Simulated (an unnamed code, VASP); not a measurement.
Ge4IrW: VASP beside the unnamed code

```
Ge Ir W
1.0
     4.69702    0.00000    0.00000
    -2.34851    4.06774    0.00000
     0.00000    0.00000    5.24345
Ge Ir W
4 1 1
Direct
  0.33333 0.66667 0.74941
  0.33333 0.66667 0.25059
  0.66667 0.33333 0.74941
  0.66667 0.33333 0.25059
  0.00000 0.00000 0.50000
  0.00000 0.00000 0.00000
```

Change from the starting cell: species swapped into the HfTaB4 type (P6/mmm, No. 191).

Alike in both runs: task relaxation of cell and atoms; functional PBE; k mesh 12 × 12 × 8; occupations gaussian, width 0.1 eV; no spin polarisation.

|  | VASP | unnamed code |
| --- | --- | --- |
| version | VASP 6.6.1 | unnamed code |
| potentials or method | VASP PAW PBE potentials, release 64 (Ge_d, Ir, W_sv) | scalar-relativistic, plane waves, PAW |
| plane-wave cutoff (eV) | 600 | 420 |
| valence electrons in the cell | 79 | 87 |

```csv
,VASP,unnamed code,unnamed code less VASP
"gap on the k mesh at the Fermi level, each at its own relaxed structure (eV)",none,none,-
relaxed volume (Å³/atom),16.70,16.68,-0.023
relaxed length of the cell vector where the two differ most in proportion (Å),5.253,5.247,-0.0058
```

A gap of «none» marks a metal or a gap that the smearing closes. VASP's potentials hold 79 valence electrons a cell and the unnamed code's 87, so a difference there can come from the potentials and not from the codes.

Spin-orbit coupling is off throughout.

Run times:

|  | VASP | unnamed code |
| --- | --- | --- |
| wall time | not given | 170 s |
| run on | 1 core | 1 thread |
| processor | virtual AMD Turin | Intel Xeon at 2.7 GHz |
| launch command | `mpirun -np 1 vasp_std > vasp.out` | `dft run input.yaml --threads 1 --pin off --max-ram 2560MiB --backend cpu --events-out ev --progress --plain --runs-dir out` |

Each run was timed once on a shared host, so it is rough. The unnamed code's time covers its whole relaxation, of 4 steps. The unnamed code was a development build. These times show the scale of the cost.
